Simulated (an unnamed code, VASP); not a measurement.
## One calculation of Zn, two programs

File INCAR:

```
ALGO     = Fast           # electronic algorithm
EDIFF    = 1E-6           # SCF threshold, eV
ENCUT    = 520            # plane-wave cutoff, eV
GGA      = PE             # functional
ISIF     = 2              # what is computed and relaxed
ISMEAR   = 0              # smearing method
LASPH    = True           # aspherical terms in the spheres
LCHARG   = False          # write CHGCAR
LREAL    = False          # projectors in reciprocal space
LWAVE    = False          # write WAVECAR
NBANDS   = 19             # bands
NELM     = 80             # most SCF steps
PREC     = Accurate       # precision mode
SIGMA    = 0.15           # smearing width, eV
```

Contents of KPOINTS:

```
k-points
0
Gamma
  24 24 10
```

POSCAR

```
Zn
1.0
    2.7713899753      0.0000000000      0.0000000000
   -1.3856949877      2.4000941224      0.0000000000
    0.0000000000      0.0000000000      4.7488320000
Zn
2
Direct
    0.3333333333      0.6666666667      0.2500000000
    0.6666666667      0.3333333333      0.7500000000
```

Input for the unnamed code:

```yaml
crystal:
  lattice:
    - [2.7713899753, 0.0, 0.0]
    - [-1.3856949877, 2.4000941224, 0.0]
    - [0.0, 0.0, 4.748832]
  atoms:
    - { symbol: Zn, position: [0.3333333333, 0.6666666667, 0.25] }
    - { symbol: Zn, position: [0.6666666667, 0.3333333333, 0.75] }
basis:
  ecutwfc: 420
kpoints:
  mp_grid: { grid: [24, 24, 10] }
hamiltonian:
  xc: pbe
scf:
  occupations: { method: gaussian, width: 0.15 }
output:
  forces: true
  stress: true
  eigenvalues: true
```

Change from the starting cell: strain +0.040 along x and y, -0.040 along z, atoms carried along.

Alike in both runs: task single point; functional PBE; k mesh 24 × 24 × 10; occupations gaussian, width 0.15 eV; no spin polarisation.

|  | VASP | unnamed code |
| --- | --- | --- |
| version | VASP 6.6.1 | unnamed code |
| potentials or method | VASP PAW PBE potentials, release 64 (Zn) | scalar-relativistic, plane waves, PAW |
| plane-wave cutoff (eV) | 520 | 420 |
| valence electrons in the cell | 24 | 24 |

```csv
,VASP,unnamed code,unnamed code less VASP
gap on the k mesh at the Fermi level (eV),none,none,-
pressure (GPa),-3.4,-3.4,-0.04
"traceless stress, the component that is largest in VASP (GPa)",1.13,1.18,+0.058
```

A gap of «none» marks a metal or a gap that the smearing closes. With one functional, cell and mesh, what is left measures potentials, basis and numerics.

Time and hardware:

|  | unnamed code | VASP |
| --- | --- | --- |
| wall time | 7.6 s | not given |
| run on | 1 thread | 1 core |
| processor | Arm Neoverse V2 | AMD EPYC 9R45 (Zen 5) |
| launch command | `dft run input.yaml --threads 1 --pin off --max-ram 2560MiB --backend cpu --events-out ev --progress --plain --runs-dir out` | `mpirun -np 1 vasp_std > vasp.out` |

Each run was timed once on a host shared with other jobs, which can slow it. A time includes anything else that the run computed. The unnamed code was a development build.
